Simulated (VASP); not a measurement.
The system is Ga3B2As.

```xyz
6
Lattice="6.4331 0.0000 0.0000 -3.2165 5.5712 0.0000 0.0000 0.0000 2.6317" Properties=species:S:1:pos:R:3 pbc="T T T"
Ga    1.6083    2.7856    1.3158
Ga    3.2165    0.0000    1.3158
Ga   -1.6083    2.7856    1.3158
B     3.2165    1.8571    0.0000
B     0.0000    3.7142    0.0000
As    0.0000    0.0000    0.0000
```

The cell was generated, and may not be a known phase.

| Quantity | Value |
| --- | --- |
| Program | VASP 6.6.1 |
| Task | relaxation of cell and atoms |
| Functional | PBE |
| Potentials or basis | VASP PAW PBE potentials, release 64 (Ga_d, B, As) |
| Cutoff | 600 eV |
| k mesh | 6 × 6 × 14 |
| Occupations | gaussian, width 0.1 eV |
| Spin | no spin polarisation |

At the start: pressure 0.5 GPa; volume 15.72 Å³/atom.

Where does the relaxation end?

Over 8 steps the energy falls by 15.8 meV/atom and the volume is 15.56 Å³/atom (-1.0 %); space group P6/mmm (No. 191, to 0.1 Å) before and after.

The path:
```csv
step,energy change (eV),largest force (eV/Å),pressure (GPa),volume (Å³)
1,0.0000,0.0000,0.48,94.32
2,-0.0778,0.0000,-0.97,94.91
3,-0.0845,0.0000,-1.63,95.20
4,-0.0863,0.0000,-1.41,95.11
5,-0.0943,0.0000,0.11,93.15
6,-0.0945,0.0000,-0.08,93.40
7,-0.0945,0.0000,-0.13,93.43
8,-0.0946,0.0000,-0.02,93.35
```

Final structure:
```cif
data_structure
_symmetry_space_group_name_H-M 'P 1'
_symmetry_Int_Tables_number 1
_cell_length_a 6.2893
_cell_length_b 6.2893
_cell_length_c 2.7252
_cell_angle_alpha 90.000
_cell_angle_beta 90.000
_cell_angle_gamma 120.000
_cell_volume 93.35
loop_
_atom_site_label
_atom_site_type_symbol
_atom_site_fract_x
_atom_site_fract_y
_atom_site_fract_z
_atom_site_occupancy
Ga1 Ga 0.50000 0.50000 0.50000 1
Ga2 Ga 0.50000 0.00000 0.50000 1
Ga3 Ga 0.00000 0.50000 0.50000 1
B1 B 0.66667 0.33333 0.00000 1
B2 B 0.33333 0.66667 0.00000 1
As1 As 0.00000 0.00000 0.00000 1
```

Time and hardware: the PBE cell relaxation behind this (6 atoms in its input) took 17 min on one MPI rank of Intel Xeon Platinum 8488C (Sapphire Rapids). Command: `mpirun -np 1 vasp_std > vasp.out`. The host was shared with other jobs.
